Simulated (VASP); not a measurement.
The system is ScF3.

```
Sc F
1.0
     3.98000    0.00000    0.00000
     0.00000    3.98000    0.00000
     0.00000    0.00000    3.98000
Sc F
1 3
Direct
  0.00000 0.00000 0.00000
  0.50000 0.00000 0.00000
  0.00000 0.50000 0.00000
  0.00000 0.00000 0.50000
```

Base run:

```yaml
Program: VASP 6.6.1
Functional: r2SCAN
Potentials_or_basis: VASP PAW PBE potentials, release 64 (Sc_sv, F)
Cutoff: 660 eV
k_mesh: 6 × 6 × 6
Occupations: gaussian, width 0.01 eV
Spin: no spin polarisation
```

Its results: band gap on the k mesh 7.23 eV (least direct gap 7.75 eV); pressure 4.8 GPa.

Question: The run is repeated on the same cell with these changes: functional from r2SCAN to LDA; potentials or basis from VASP PAW PBE potentials, release 64 (Sc_sv, F) to VASP PAW LDA potentials, release 64 (Sc_sv, F); cutoff from 660 eV to 600 eV. What comes out?

Answer: Band gap on the k mesh 6.31 eV (least direct gap 6.84 eV); pressure 0.0 GPa.

Caveats: the cell stands under pressure (at least some runs); the PAW data sets were made with another functional, which shifts forces and pressure a little (at least some runs).

A k mesh can miss the band edges.

Wall-clock times with 4 atoms in the input: LDA single point, 53 s; r2SCAN single point, 73 s. They ran on one MPI rank of Intel Xeon 8481C. Launch command: `mpirun -np 1 vasp_std > vasp.out`. This isn't a like-for-like benchmark. The hosts were shared with other jobs.
